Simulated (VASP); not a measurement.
Input of a VASP 6.6.1 run:

File INCAR:

```
SYSTEM = BeCd4Te
  PREC = Accurate
  ENCUT = 600
  EDIFF = 1E-6
  ISMEAR = 0
  SIGMA = 0.2
  LREAL = .FALSE.
  LASPH = .TRUE.
  NELM = 120
  ALGO = Normal
  ISIF = 2
  LWAVE = .FALSE.
  LCHARG = .FALSE.
  GGA = PE
  NBANDS = 37
  GGA_COMPAT = .FALSE.
```

Contents of KPOINTS:

```
regular mesh
0
G
  4 4 2
  0 0 0
```

POSCAR

```
BeCd4Te
1.0
    4.8251920999      0.0000000000      0.0000000000
   -2.4125960500      4.1787389367      0.0000000000
    0.0000000000      0.0000000000      7.0379919764
Be Cd Te
1 4 1
Direct
    0.0000000000      0.0000000000      0.0000000000
    0.3333333333      0.6666666667      0.2128787862
    0.3333333333      0.6666666667      0.7871212138
    0.6666666667      0.3333333333      0.7871212138
    0.6666666667      0.3333333333      0.2128787862
    0.0000000000      0.0000000000      0.5000000000
```

Potentials or basis: VASP PAW PBE potentials, release 64 (Be, Cd, Te).

Command:

```bash
$ cat potpaw_PBE.64/Be/POTCAR potpaw_PBE.64/Cd/POTCAR potpaw_PBE.64/Te/POTCAR > POTCAR
$ mpirun -np 1 vasp_std > vasp.out
```

Question: Estimate the largest force.

Answer: 0.029 eV/Å.

Question: Estimate the band gap on the k mesh.

Answer: Zero (bands 28 and 29 overlap by 2.39 eV).

Question: Predict the pressure.

Answer: -0.1 GPa.

Forces on the atoms (eV/Å):
```
Be   0.000  0.000  0.000
Cd   0.000  0.000 -0.029
Cd   0.000  0.000  0.029
Cd   0.000  0.000  0.029
Cd   0.000  0.000 -0.029
Te   0.000  0.000  0.000
```

Caveat: the k points lie up to 0.45 Å⁻¹ apart, too coarse for converged energies and pressures of a metal; spin-orbit coupling is left out, which moves the levels of the heavy elements.

The PBE single point behind this (6 atoms in its input) took 66 s on one MPI rank of AMD EPYC (Zen 3). The host was shared with other jobs.
